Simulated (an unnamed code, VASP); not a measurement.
**Be3Se2S: VASP beside the unnamed code**

INCAR

```
SYSTEM = Be3Se2S
ALGO = Normal
EDIFF = 1E-6
EDIFFG = -0.025
ENCUT = 600
GGA = PE
IBRION = 2
ISIF = 3
ISMEAR = 0
LASPH = .True.
LCHARG = .False.
LREAL = .False.
LWAVE = .False.
NELM = 100
NSW = 80
PREC = Accurate
SIGMA = 0.1
```

File KPOINTS:

```
k-points
0
Gamma
  4 4 4
  0 0 0
```

File POSCAR:

```
Be3Se2S
1.0
   -3.5945061417      3.5327309406     -0.0224665542
    3.5727220343      3.5109468331      0.0155698910
    1.7569398209     -1.7590559831     -7.7036304079
Be Se S
6 4 2
Direct
    0.9902076879      0.2346696712      0.5092110476
    0.4932484609      0.7412717709      0.5023856676
    0.6707916433      0.2704536351      0.8434306522
    0.1880116645      0.7631859621      0.8411644179
    0.3221254237      0.2485818901      0.1503167607
    0.8176640401      0.7400946330      0.1551229976
    0.8522277402      0.4941468811      0.6649821575
    0.3404334272      1.0003851488      0.6703067556
    0.1573980389      0.5078158598      0.3290331717
    0.6645809335      1.0028507147      0.3351830394
    0.9818680019     -0.0169981205      0.9951294942
    0.5214429381      0.5135419539      1.0037338379
```

Input for the unnamed code:

```yaml
crystal:
  lattice:
    - [-3.5945061417, 3.5327309406, -0.0224665542]
    - [3.5727220343, 3.5109468331, 0.015569891]
    - [1.7569398209, -1.7590559831, -7.7036304079]
  atoms:
    - { symbol: Be, position: [0.9902076879, 0.2346696712, 0.5092110476] }
    - { symbol: Be, position: [0.4932484609, 0.7412717709, 0.5023856676] }
    - { symbol: Be, position: [0.6707916433, 0.2704536351, 0.8434306522] }
    - { symbol: Be, position: [0.1880116645, 0.7631859621, 0.8411644179] }
    - { symbol: Be, position: [0.3221254237, 0.2485818901, 0.1503167607] }
    - { symbol: Be, position: [0.8176640401, 0.740094633, 0.1551229976] }
    - { symbol: Se, position: [0.8522277402, 0.4941468811, 0.6649821575] }
    - { symbol: Se, position: [0.3404334272, 1.0003851488, 0.6703067556] }
    - { symbol: Se, position: [0.1573980389, 0.5078158598, 0.3290331717] }
    - { symbol: Se, position: [0.6645809335, 1.0028507147, 0.3351830394] }
    - { symbol: S, position: [0.9818680019, -0.0169981205, 0.9951294942] }
    - { symbol: S, position: [0.5214429381, 0.5135419539, 1.0037338379] }
basis:
  ecutwfc: 420
kpoints:
  mp_grid: { grid: [4, 4, 4] }
hamiltonian:
  xc: pbe
scf:
  occupations: { method: gaussian, width: 0.1 }
  lower_state_search: "off"
output:
  forces: true
  stress: true
  eigenvalues: true
relax:
  adjacent_minimum: "off"
  f_tol: 0.025
  max_steps: 60
  cell: { stress_tol: 0.25 }
```

Change from the starting cell: cell x2, atoms moved at random (sigma 0.05 Å) and cell strained at random (1.5 %), then relaxed without symmetry.

Alike in both runs: task relaxation of cell and atoms; functional PBE; k mesh 4 × 4 × 4; occupations gaussian, width 0.1 eV; no spin polarisation.

|  | VASP | unnamed code |
| --- | --- | --- |
| version | VASP 6.6.1 | unnamed code |
| potentials or method | VASP PAW PBE potentials, release 64 (Be, Se, S) | scalar-relativistic, plane waves, PAW |
| plane-wave cutoff (eV) | 600 | 420 |
| valence electrons in the cell | 48 | 88 |

```csv
,VASP,unnamed code,unnamed code less VASP
"gap on the k mesh at the Fermi level, each at its own relaxed structure (eV)",2.72,2.72,+0.004
relaxed volume (Å³/atom),16.39,16.35,-0.045
relaxed length of the cell vector where the two differ most in proportion (Å),8.030,8.019,-0.0109
```

VASP's potentials hold 48 valence electrons a cell and the unnamed code's 88, so a difference there can come from the potentials and not from the codes.

Time and hardware:

|  | VASP | unnamed code |
| --- | --- | --- |
| wall time | not given | 73 s |
| run on | 1 core | 1 thread |
| processor | Intel Xeon 6975P-C (Granite Rapids) | Intel Xeon 6975P-C (Granite Rapids) |
| launch command | `mpirun -np 1 vasp_std > vasp.out` | `dft run input.yaml --threads 1 --pin off --max-ram 2560MiB --backend cpu --events-out ev --progress --plain --runs-dir out` |

Each run was timed once on a shared host, so it is rough. The unnamed code's time covers its whole relaxation, of 4 steps. The unnamed code was a development build.
